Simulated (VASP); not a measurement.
# PPt (Fd-3m) in VASP: single point with PBE

Aim: the single point of PPt with PBE.

Program: VASP 6.6.1. These are calculated values, not measurements. Logs are shortened: lines on timing, memory, paths and dates and some standing lists are left out, and cuts for length are marked.

## Step 1: The cell of the first run

It takes space group Fd-3m (No. 227, cubic). The conventional cell has a = 6.266 Å, b = 6.266 Å, c = 6.266 Å, α = 90.00°, β = 90.00°, γ = 90.00°. Within 3.6 Å of P (site symmetry -43m) lie 10 Pt at 2.71 to 3.13 Å and 4 P at 2.71 Å. Within 3.6 Å of Pt (site symmetry -43m) lie 4 Pt at 2.71 Å and 10 P at 2.71 to 3.13 Å.

## Step 2: Single point, PBE

File INCAR:

```
SYSTEM = PPt
  PREC = Accurate
  ENCUT = 500
  EDIFF = 1E-6
  ISMEAR = 0
  SIGMA = 0.1
  LREAL = .FALSE.
  LASPH = .TRUE.
  NELM = 120
  ALGO = Normal
  ISIF = 2
  LWAVE = .FALSE.
  LCHARG = .FALSE.
  GGA = PE
  NBANDS = 23
  GGA_COMPAT = .FALSE.
```

File KPOINTS:

```
Automatic mesh
0
G
  6 6 6
  0 0 0
```

File POSCAR:

```
PPt
1.0
    0.0000000000      3.1328573183      3.1328573183
    3.1328573183      0.0000000000      3.1328573183
    3.1328573183      3.1328573183      0.0000000000
P Pt
2 2
Direct
    0.0000000000      0.0000000000      0.0000000000
    0.2500000000      0.2500000000      0.2500000000
    0.5000000000      0.5000000000      0.5000000000
    0.7500000000      0.7500000000      0.7500000000
```

Potentials or basis: VASP PAW PBE potentials, release 64 (P, Pt).

Command:

```sh
$ cat potpaw_PBE.64/P/POTCAR potpaw_PBE.64/Pt/POTCAR > POTCAR
$ mpirun -np 1 vasp_std > vasp.out
```

OUTCAR:

```text
SYSTEM = PPt
   PREC = Accurate
   ENCUT = 500
   EDIFF = 1E-6
   ISMEAR = 0
   LREAL = .FALSE.
   LASPH = .TRUE.
   NELM = 120
   ISIF = 2
   GGA = PE

 ion  position               nearest neighbor table
   1  0.000  0.000  0.000-   4 2.71   4 2.71   4 2.71   2 2.71   4 2.71   2 2.71   2 2.71   2 2.71
                             3 3.13   3 3.13   3 3.13   3 3.13   3 3.13   3 3.13
   2  0.250  0.250  0.250-   1 2.71   1 2.71   1 2.71   1 2.71   3 2.71   3 2.71   3 2.71   3 2.71
                             4 3.13   4 3.13   4 3.13   4 3.13   4 3.13   4 3.13
   3  0.500  0.500  0.500-   2 2.71   2 2.71   2 2.71   2 2.71   4 2.71   4 2.71   4 2.71   4 2.71
                             1 3.13   1 3.13   1 3.13   1 3.13   1 3.13   1 3.13
   4  0.750  0.750  0.750-   3 2.71   3 2.71   3 2.71   1 2.71   3 2.71   1 2.71   1 2.71   1 2.71
                             2 3.13   2 3.13   2 3.13   2 3.13   2 3.13   2 3.13

  LATTYP: Found a face centered cubic cell.
 ALAT       =     6.2657146366

  Lattice vectors:

 A1 = (   0.0000000000,   3.1328573183,   3.1328573183)
 A2 = (   3.1328573183,   0.0000000000,   3.1328573183)
 A3 = (   3.1328573183,   3.1328573183,   0.0000000000)

Analysis of symmetry for initial positions (statically):
=====================================================================
 Subroutine PRICEL returns:
 Original cell was already a primitive cell.

 Routine SETGRP: Setting up the symmetry group for a
 face centered cubic supercell.

 Subroutine GETGRP returns: Found 48 space group operations
 (whereof 24 operations were pure point group operations)
 out of a pool of 48 trial point group operations.

The static configuration has the point symmetry T_d .
 The point group associated with its full space group is O_h .

Analysis of symmetry for dynamics (positions and initial velocities):
=====================================================================
 Subroutine PRICEL returns:
 Original cell was already a primitive cell.

 Routine SETGRP: Setting up the symmetry group for a
 face centered cubic supercell.

 Subroutine GETGRP returns: Found 48 space group operations
 (whereof 24 operations were pure point group operations)
 out of a pool of 48 trial point group operations.

The dynamic configuration has the point symmetry T_d .
 The point group associated with its full space group is O_h .

 Subroutine INISYM returns: Found 48 space group operations
 (whereof 24 operations are pure point group operations),
 and found     1 'primitive' translations

----------------------------------------------------------------------------------------
[... 90 lines left out ...]
   EDIFFG = 0.1E-04   stopping-criterion for IOM
   NSW    =      0    number of steps for IOM
   IBRION =     -1    ionic relax: 0-MD 1-quasi-New 2-CG
   NFREE  =      0    steps in history (QN), initial steepest desc. (CG)
   ISIF   =      2    stress and relaxation
   ISYM   =      2    0-nonsym 1-usesym 2-fastsym
   POTIM  = 0.5000    time-step for ionic-motion
   TEBEG  =    0.0;   TEEND  =   0.0 temperature during run
   PSTRESS=    0.0 pullay stress
   NELECT =      30.0000    total number of electrons
   NUPDOWN=      -1.0000    fix difference up-down
   EMIN   =  10.00;   EMAX   =-10.00  energy-range for DOS
   EFERMI =   0.00;   METHOD = LEGACY
   ISMEAR =     0;   SIGMA  =   0.10  broadening in eV -4-tet -1-fermi 0-gaus
   EFERMI_NEDOS =   21; number of points for ismear=-14 and -15
   IALGO  =     38    algorithm
   IMIX   =      4    mixing-type and parameters
     AMIX     =   0.40;   BMIX     =  1.00
     AMIX_MAG =   1.60;   BMIX_MAG =  1.00
  volume/ion in A,a.u.               =      15.37       103.75
  Fermi-wavevector in a.u.,A,eV,Ry     =   1.288738  2.435362 22.597177  1.660846
  Thomas-Fermi vector in A             =   2.420673
   LORBIT       =      0    0 simple, 1 ext, 2 COOP (PROOUT), +10 PAW based schemes
   GGA     = PE    functional components
   LHFCALC =     F    Hartree Fock is set to
   AEXX    =    0.0000 exact exchange contribution
   IVDW    =     0    specifies the selected vdW correction
   LEPSILON=     F    determine dielectric tensor
   LRPA    =     F    only Hartree local field effects (RPA)
 non-spin polarized calculation
 Gauss-broadening in eV      SIGMA  =   0.10
  energy-cutoff  :      500.00
  volume of cell :       61.50
 maximum number of plane-waves:      1588
   NGX = 17   NGY = 17   NGZ = 17

 number of electron      30.0000002 magnetization

 Free energy of the ion-electron system (eV)
  ---------------------------------------------------
  ext. energy  EPLUGINS =         0.00000000
  ---------------------------------------------------
  free energy    TOTEN  =       -21.30374051 eV

  energy without entropy =      -21.29290870  energy(sigma->0) =      -21.29832461

 E-fermi :  10.0802     XC(G=0): -12.2925

 val. band max:       10.0331751413   @ k =   0.1667   0.1667   0.0000
 cond. band min:      10.1573353993   @ k =  -0.3333   0.1667   0.0000
 fundamental gap:      0.1241602580
 Fermi energy:        10.0802442119

 k-point     1 :       0.0000    0.0000    0.0000
  band No.  band energies     occupation
      1      -4.1662      2.00000
      2       3.1668      2.00000
      3       4.4695      2.00000
      4       4.4695      2.00000
      5       4.4695      2.00000
      6       5.3127      2.00000
[... 405 lines left out ...]
     22      17.2269      0.00000
     23      20.9597      0.00000

------------------------ aborting loop because EDIFF is reached ----------------------------------------

  FORCE on cell =-STRESS in cart. coord.  units (eV):
  Direction    XX          YY          ZZ          XY          YZ          ZX
  --------------------------------------------------------------------------------------
  -------------------------------------------------------------------------------------
  Total       -0.0503016     -0.0503016     -0.0503016      0.0000000     -0.0000000      0.0000000
  in kB       -1.3105097     -1.3105097     -1.3105097      0.0000000     -0.0000000      0.0000000
  external PRESSURE =      -1.3105097 kB  Pullay stress =       0.0000000 kB

 VOLUME and BASIS-vectors are now :
 -----------------------------------------------------------------------------
  energy-cutoff  :      500.00
  volume of cell :       61.50
      direct lattice vectors                 reciprocal lattice vectors
     0.000000000  3.132857318  3.132857318    -0.159598714  0.159598714  0.159598714
     3.132857318  0.000000000  3.132857318     0.159598714 -0.159598714  0.159598714
     3.132857318  3.132857318  0.000000000     0.159598714  0.159598714 -0.159598714

 POSITION                                       TOTAL-FORCE (eV/Angst)
 -----------------------------------------------------------------------------------
      0.00000      0.00000      0.00000         0.000000      0.000000      0.000000
      1.56643      1.56643      1.56643        -0.000000     -0.000000     -0.000000
      3.13286      3.13286      3.13286        -0.000000     -0.000000     -0.000000
      4.69929      4.69929      4.69929         0.000000      0.000000      0.000000
 -----------------------------------------------------------------------------------
    total drift:                               -0.000000     -0.000000      0.000000

  FREE ENERGIE OF THE ION-ELECTRON SYSTEM (eV)
  ---------------------------------------------------
  free  energy   TOTEN  =       -21.3037405133 eV

  energy  without entropy=      -21.2929087021  energy(sigma->0) =      -21.29832461
```

stdout:

```text
POSCAR found type information on POSCAR P Pt
 POSCAR found :  2 types and       4 ions
 scaLAPACK will be used
 LDA part: xc-table for (Slater+PW92), standard interpolation
 POSCAR, INCAR and KPOINTS ok, starting setup
 FFT: planning ... GRIDC
 FFT: planning ... GRID_SOFT
 FFT: planning ... GRID
 WAVECAR not read
 entering main loop
```

It took 31 s on 1 thread of Intel Xeon 8481C, shared host; peak memory 0.18 GiB.

Results:

| Item | Value |
| --- | --- |
| Free energy | -21.3037 eV |
| Pressure | -0.1 GPa |
| Band gap on the k mesh | zero (bands 15 and 16 overlap by 1.49 eV) |

Caveat: spin-orbit coupling is left out, which moves the levels of the heavy elements.

The gap in the log of VASP goes by the Fermi energy; the results here count the filled bands.